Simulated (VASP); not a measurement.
# WC (P1) in VASP: single point with PBE+D3(BJ)

Aim: the single point of WC with PBE+D3(BJ).

Program: VASP 6.6.1. These are calculated values, not measurements. Logs are shortened: lines on timing, memory, paths and dates and some standing lists are left out, and cuts for length are marked.

## 1. The cell of the first run

The typed cell holds 16 atoms: a = 6.065 Å, b = 5.253 Å, c = 5.928 Å, α = 90.00°, β = 90.00°, γ = 90.00°.

## 2. Single point, PBE+D3(BJ)

INCAR

```
PREC = Accurate
ENCUT = 520
EDIFF = 1E-7
ISMEAR = -1
SIGMA = 0.17
LREAL = Auto
LASPH = True
NELM = 100
ALGO = Normal
ISIF = 2
LWAVE = False
LCHARG = True
GGA = PE
IVDW = 12
LELF = True
LVHAR = True
NBANDS = 86
```

KPOINTS

```
regular mesh
0
Gamma
  2 3 2
```

POSCAR

```
WC
1.0
   -3.0325370000     -5.2525090000      0.0000000000
    4.5488060000     -2.6262540000      0.0000000000
    0.0000000000      0.0000000000      5.9284560000
W C
8 8
Direct
    0.7015953059      0.4645644866     -0.0093784959
    0.7118714779      0.4821653410      0.5049544097
    0.4626344071     -0.0220814084      0.0031711461
    0.4517316014     -0.0262062626      0.4967397919
    0.2078163853      0.4680592836      0.0044868343
    0.2006849292      0.4760775626      0.5043640368
   -0.0388928570     -0.0282588503      0.0048916615
   -0.0491741564     -0.0174820489      0.5019182060
    0.4639015597      0.6373537680      0.2517687573
    0.4800555419      0.6336797377      0.7353010632
    0.1974613088      0.1468756252      0.2544001339
    0.2173225387      0.1587094810      0.7428578368
   -0.0426562826      0.6496525120      0.2381733119
   -0.0465181254      0.6429449978      0.7496218240
    0.7234250422      0.1403913922      0.2556483509
    0.7134411691      0.1403306148      0.7528267056
```

Potentials or basis: VASP PAW PBE potentials, release 64 (W_sv, C).

On the command line:

```bash
> cat potpaw_PBE.64/W_sv/POTCAR potpaw_PBE.64/C/POTCAR > POTCAR
> mpirun -np 1 vasp_std > vasp.out
```

OUTCAR:

```text
PREC = Accurate
   ENCUT = 520
   EDIFF = 1E-7
   ISMEAR = -1
   LREAL = Auto
   LASPH = True
   NELM = 100
   ISIF = 2
   GGA = PE
   IVDW = 12
 IVDW          = 12

 ion  position               nearest neighbor table
   1  0.702  0.465  0.991-  10 2.21  16 2.21  14 2.29   9 2.30  15 2.32  13 2.35   2 2.88   3 2.94
                             5 3.00   7 3.03   2 3.05   3 3.06   5 3.07   7 3.10
   2  0.712  0.482  0.505-  10 2.12  14 2.23   9 2.28  16 2.32  15 2.33  13 2.34   1 2.88   6 2.96
                             8 3.00   8 3.00   4 3.03   1 3.05   6 3.10   4 3.10
   3  0.463  0.978  0.003-  16 2.29   9 2.32  15 2.34  12 2.34  11 2.36  10 2.41   4 2.93   1 2.94
                             5 3.00   4 3.00   7 3.02   7 3.04   1 3.06   5 3.09
   4  0.452  0.974  0.497-  12 2.26  10 2.28   9 2.29  11 2.30  15 2.35  16 2.36   3 2.93   3 3.00
                             6 3.03   2 3.03   8 3.03   8 3.04   6 3.05   2 3.10
   5  0.208  0.468  0.004-  11 2.25  12 2.25  13 2.27   9 2.31  14 2.35  10 2.46   6 2.96   6 2.97
                             1 3.00   3 3.00   7 3.01   7 3.04   1 3.07   3 3.09
   6  0.201  0.476  0.504-  12 2.19  14 2.27  11 2.28  10 2.33  13 2.35   9 2.35   5 2.96   2 2.96
                             5 2.97   8 3.00   4 3.03   4 3.05   8 3.06   2 3.10
   7  0.961  0.972  0.005-  13 2.19  15 2.25  11 2.26  16 2.30  14 2.30  12 2.41   8 2.95   8 2.98
                             5 3.01   3 3.02   1 3.03   5 3.04   3 3.04   1 3.10
   8  0.951  0.983  0.502-  15 2.17  16 2.23  11 2.27  14 2.31  13 2.35  12 2.35   7 2.95   7 2.98
                             2 3.00   2 3.00   6 3.00   4 3.03   4 3.04   6 3.06
   9  0.464  0.637  0.252-   2 2.28   4 2.29   1 2.30   5 2.31   3 2.32   6 2.35
  10  0.480  0.634  0.735-   2 2.12   1 2.21   4 2.28   6 2.33   3 2.41   5 2.46
  11  0.197  0.147  0.254-   5 2.25   7 2.26   8 2.27   6 2.28   4 2.30   3 2.36
  12  0.217  0.159  0.743-   6 2.19   5 2.25   4 2.26   3 2.34   8 2.35   7 2.41
  13  0.957  0.650  0.238-   7 2.19   5 2.27   2 2.34   6 2.35   8 2.35   1 2.35
  14  0.953  0.643  0.750-   2 2.23   6 2.27   1 2.29   7 2.30   8 2.31   5 2.35
  15  0.723  0.140  0.256-   8 2.17   7 2.25   1 2.32   2 2.33   3 2.34   4 2.35
  16  0.713  0.140  0.753-   1 2.21   8 2.23   3 2.29   7 2.30   2 2.32   4 2.36

  LATTYP: Found a simple orthorhombic cell.
 ALAT       =     5.2525085529
 B/A-ratio  =     1.1286904039
 C/A-ratio  =     1.1547005905

  Lattice vectors:

 A1 = (   4.5488060000,  -2.6262540000,   0.0000000000)
 A2 = (   0.0000000000,   0.0000000000,   5.9284560000)
 A3 = (  -3.0325370000,  -5.2525090000,   0.0000000000)

Analysis of symmetry for initial positions (statically):
=====================================================================
 Subroutine PRICEL returns:
 Original cell was already a primitive cell.

 Routine SETGRP: Setting up the symmetry group for a
 simple orthorhombic supercell.

 Subroutine GETGRP returns: Found  1 space group operations
 (whereof  1 operations were pure point group operations)
 out of a pool of  8 trial point group operations.

The static configuration has the point symmetry C_1 .

Analysis of symmetry for dynamics (positions and initial velocities):
=====================================================================
 Subroutine PRICEL returns:
 Original cell was already a primitive cell.

 Routine SETGRP: Setting up the symmetry group for a
 simple orthorhombic supercell.

 Subroutine GETGRP returns: Found  1 space group operations
 (whereof  1 operations were pure point group operations)
 out of a pool of  8 trial point group operations.

The dynamic configuration has the point symmetry C_1 .

 Subroutine INISYM returns: Found  1 space group operations
 (whereof  1 operations are pure point group operations),
 and found     1 'primitive' translations

----------------------------------------------------------------------------------------

                                     Primitive cell

  volume of cell :     188.8620

  direct lattice vectors                    reciprocal lattice vectors
    -3.032537000 -5.252509000  0.000000000    -0.082439206 -0.142788914  0.000000000
     4.548806000 -2.626254000  0.000000000     0.164878444 -0.095192599  0.000000000
     0.000000000  0.000000000  5.928456000     0.000000000  0.000000000  0.168677983

  length of vectors
     6.065074728  5.252508553  5.928456000     0.164878430  0.190385221  0.168677983

  position of ions in fractional coordinates (direct lattice)
     0.701595306  0.464564487  0.990621504
[... 40 lines left out ...]
 Grid dimensions read from file:
 generate k-points for:    2    3    2

 Generating k-lattice:

  Cartesian coordinates                     Fractional coordinates (reciprocal lattice)
    -0.041219603 -0.071394457  0.000000000     0.500000000  0.000000000  0.000000000
     0.054959481 -0.031730866  0.000000000     0.000000000  0.333333333  0.000000000
     0.000000000  0.000000000  0.084338991     0.000000000  0.000000000  0.500000000

  Length of vectors
     0.082439215  0.063461740  0.084338991

  Shift w.r.t. Gamma in fractional coordinates (k-lattice)
     0.000000000  0.000000000  0.000000000

 Subroutine IBZKPT returns following result:
 ===========================================

 Found      8 irreducible k-points:

 Following reciprocal coordinates:
            Coordinates               Weight
  0.000000  0.000000  0.000000      1.000000
  0.500000  0.000000  0.000000      1.000000
  0.000000  0.333333  0.000000      2.000000
  0.500000  0.333333  0.000000      2.000000
  0.000000  0.000000  0.500000      1.000000
  0.500000  0.000000  0.500000      1.000000
  0.000000  0.333333  0.500000      2.000000
  0.500000  0.333333  0.500000      2.000000
   k-points           NKPTS =      8   k-points in BZ     NKDIM =      8   number of bands    NBANDS=     86
   number of dos      NEDOS =    301   number of ions     NIONS =     16
   total plane-waves  NPLWV =  92160
   dimension x,y,z NGX =    48 NGY =   40 NGZ =   48
   dimension x,y,z NGXF=    96 NGYF=   80 NGZF=   96
   ions per type =               8   8
   NGX,Y,Z   is equivalent  to a cutoff of  13.16, 12.66, 13.46 a.u.
   NGXF,Y,Z  is equivalent  to a cutoff of  26.31, 25.32, 26.92 a.u.
 SYSTEM =  unknown system
   PREC   = accura    normal or accurate (medium, high low for compatibility)
   ISTART =      0    job   : 0-new  1-cont  2-samecut
   ICHARG =      2    charge: 1-file 2-atom 10-const
   ISPIN  =      1    spin polarized calculation?
   LNONCOLLINEAR =      F non collinear calculations
   LSORBIT =      F    spin-orbit coupling
   LASPH  =      T    aspherical Exc in radial PAW
   ENCUT  =  520.0 eV  38.22 Ry    6.18 a.u.  11.28  9.77 11.02*2*pi/ulx,y,z
   NELM   =    100;   NELMIN=  2; NELMDL= -5     # of ELM steps
   EDIFF  = 0.1E-06   stopping-criterion for ELM
   LREAL  =      T    real-space projection
   EDIFFG = 0.1E-05   stopping-criterion for IOM
   NSW    =      0    number of steps for IOM
   IBRION =     -1    ionic relax: 0-MD 1-quasi-New 2-CG
   NFREE  =      0    steps in history (QN), initial steepest desc. (CG)
   ISIF   =      2    stress and relaxation
   ISYM   =      2    0-nonsym 1-usesym 2-fastsym
   POTIM  = 0.5000    time-step for ionic-motion
   TEBEG  =    0.0;   TEEND  =   0.0 temperature during run
   PSTRESS=    0.0 pullay stress
   NELECT =     144.0000    total number of electrons
   NUPDOWN=      -1.0000    fix difference up-down
   EMIN   =  10.00;   EMAX   =-10.00  energy-range for DOS
   EFERMI =   0.00;   METHOD = LEGACY
   ISMEAR =    -1;   SIGMA  =   0.17  broadening in eV -4-tet -1-fermi 0-gaus
   EFERMI_NEDOS =   21; number of points for ismear=-14 and -15
   IALGO  =     38    algorithm
   IMIX   =      4    mixing-type and parameters
     AMIX     =   0.40;   BMIX     =  1.00
     AMIX_MAG =   1.60;   BMIX_MAG =  1.00
  volume/ion in A,a.u.               =      11.80        79.66
  Fermi-wavevector in a.u.,A,eV,Ry     =   1.495596  2.826266 30.433592  2.236806
  Thomas-Fermi vector in A             =   2.607720
   LORBIT       =      0    0 simple, 1 ext, 2 COOP (PROOUT), +10 PAW based schemes
   GGA     = PE    functional components
   LHFCALC =     F    Hartree Fock is set to
   AEXX    =    0.0000 exact exchange contribution
   IVDW    =    12    specifies the selected vdW correction
   LEPSILON=     F    determine dielectric tensor
   LRPA    =     F    only Hartree local field effects (RPA)
 non-spin polarized calculation
  energy-cutoff  :      520.00
  volume of cell :      188.86
 maximum number of plane-waves:      5096
 NGX is ok and might be reduce to    48

 number of electron     144.0000002 magnetization

 Free energy of the ion-electron system (eV)
  ---------------------------------------------------
  ext. energy  EPLUGINS =         0.00000000
  ---------------------------------------------------
  free energy    TOTEN  =      -176.42184730 eV

  energy without entropy =     -176.07928282  energy(sigma->0) =     -176.25056506

 E-fermi :   9.6417     XC(G=0): -13.0894

 val. band max:        9.6244988221   @ k =   0.5000   0.0000   0.0000
 cond. band min:       9.6693924876   @ k =   0.0000   0.0000   0.5000
 fundamental gap:      0.0448936655
 Fermi energy:         9.6416886294

 k-point     1 :       0.0000    0.0000    0.0000
  band No.  band energies     occupation
      1     -64.9817      2.00000
      2     -64.9581      2.00000
      3     -64.9235      2.00000
      4     -64.9175      2.00000
      5     -64.9055      2.00000
      6     -64.8875      2.00000
[... 685 lines left out ...]
     83      12.4514      0.00000
     84      12.4722      0.00000
 [bands above 84 left out]

------------------------ aborting loop because EDIFF is reached ----------------------------------------

 Edisp (eV)   -6.47132

 E8    (eV) :    -2.9645

  FORCE on cell =-STRESS in cart. coord.  units (eV):
  Direction    XX          YY          ZZ          XY          YZ          ZX
  --------------------------------------------------------------------------------------
  -------------------------------------------------------------------------------------
  Total     -40.31246   -40.66831   -51.32361     0.36688     0.49954     0.10139
  in kB    -341.98368  -345.00245  -435.39484     3.11238     4.23780     0.86016
  external pressure =     -374.13 kB  Pullay stress =        0.00 kB

 VOLUME and BASIS-vectors are now :
 -----------------------------------------------------------------------------
  energy-cutoff  :      520.00
  volume of cell :      188.86
      direct lattice vectors                 reciprocal lattice vectors
    -3.032537000 -5.252509000  0.000000000    -0.082439206 -0.142788914  0.000000000
     4.548806000 -2.626254000  0.000000000     0.164878444 -0.095192599  0.000000000
     0.000000000  0.000000000  5.928456000     0.000000000  0.000000000  0.168677983

 POSITION                                       TOTAL-FORCE (eV/Angst)
 -----------------------------------------------------------------------------------
     -0.01440     -4.90520      5.87286         0.378824     -1.361652      1.527115
      0.03450     -5.00540      2.99360        -0.667504      0.380600     -1.417004
      3.04541     -4.99825      0.01880        -0.269327      0.425332     -0.258361
      3.05971     -4.93015      2.94490        -0.401131     -0.823777      0.448764
      1.49890     -2.32080      0.02660         0.533150     -0.588090     -0.357183
      1.55700     -2.30440      2.99010        -0.228901     -0.934054     -0.554299
[... 8 lines left out ...]
     -1.55520     -4.16850      1.51560         0.841866      1.120597     -0.526095
     -1.52520     -4.11590      4.46310         0.112336      0.332422     -0.145343
 -----------------------------------------------------------------------------------
    total drift:                               -0.022732     -0.002723     -0.003243

  FREE ENERGIE OF THE ION-ELECTRON SYSTEM (eV)
  ---------------------------------------------------
  free  energy   TOTEN  =      -182.8931651877 eV

  energy  without entropy=     -182.5506007032  energy(sigma->0) =     -182.72188295
```

Run time: 3.3 min. Hardware: 1 thread of AMD EPYC 9R45 (Zen 5), shared host; peak memory 0.3 GiB.

Results:

| Quantity | Value |
| --- | --- |
| Free energy | -182.8932 eV |
| Pressure | -37.4 GPa |
| Largest force | 2.251 eV/Å |
| Band gap on the k mesh | zero (bands 72 and 73 overlap by 0.34 eV) |
| Dispersion energy per atom | -0.404 eV |

Forces in eV/Å, atoms in the order of the input:
```
W    0.379 -1.362  1.527
W   -0.668  0.381 -1.417
W   -0.269  0.425 -0.258
W   -0.401 -0.824  0.449
W    0.533 -0.588 -0.357
W   -0.229 -0.934 -0.554
W    0.316  0.021 -0.584
W   -0.980 -0.509  0.203
C    0.453  0.272 -0.267
C    1.683  1.179  0.917
C   -0.490 -0.535 -0.254
C   -0.643  0.989  0.531
C   -0.438  0.433  0.641
C   -0.202 -0.402  0.096
C    0.842  1.121 -0.526
C    0.112  0.332 -0.145
```

Levels at points of the mesh, in eV from the Fermi level:
| k point | band 68 | band 69 | band 70 | band 71 | band 72 | band 73 | band 74 | band 75 | band 76 | band 77 |
| --- | --- | --- | --- | --- | --- | --- | --- | --- | --- | --- |
| (0.00, 0.00, 0.00) | -0.81 | -0.65 | -0.57 | -0.51 | -0.30 | -0.17 | 0.71 | 0.76 | 1.60 | 1.65 |
| (0.50, 0.00, 0.00) | -1.71 | -0.93 | -0.91 | -0.02 | 0.17 | 0.42 | 0.47 | 0.60 | 0.61 | 1.75 |
| (0.00, 0.00, 0.50) | -1.26 | -1.17 | -1.12 | 0.03 | 0.16 | 0.31 | 0.43 | 0.50 | 0.63 | 2.26 |
| (0.50, 0.00, 0.50) | -1.28 | -1.12 | -1.04 | -1.01 | -0.93 | 0.26 | 0.37 | 0.42 | 0.45 | 2.26 |

Caveat: the k points lie up to 0.53 Å⁻¹ apart; the atoms stand as in a frame of molecular dynamics; spin-orbit coupling is left out, which moves the levels of the heavy elements; forces of over 1 eV/Å act on the atoms, so gaps and moduli don't describe the material at rest.

The gap in the log of VASP goes by the Fermi energy; the results here count the filled bands.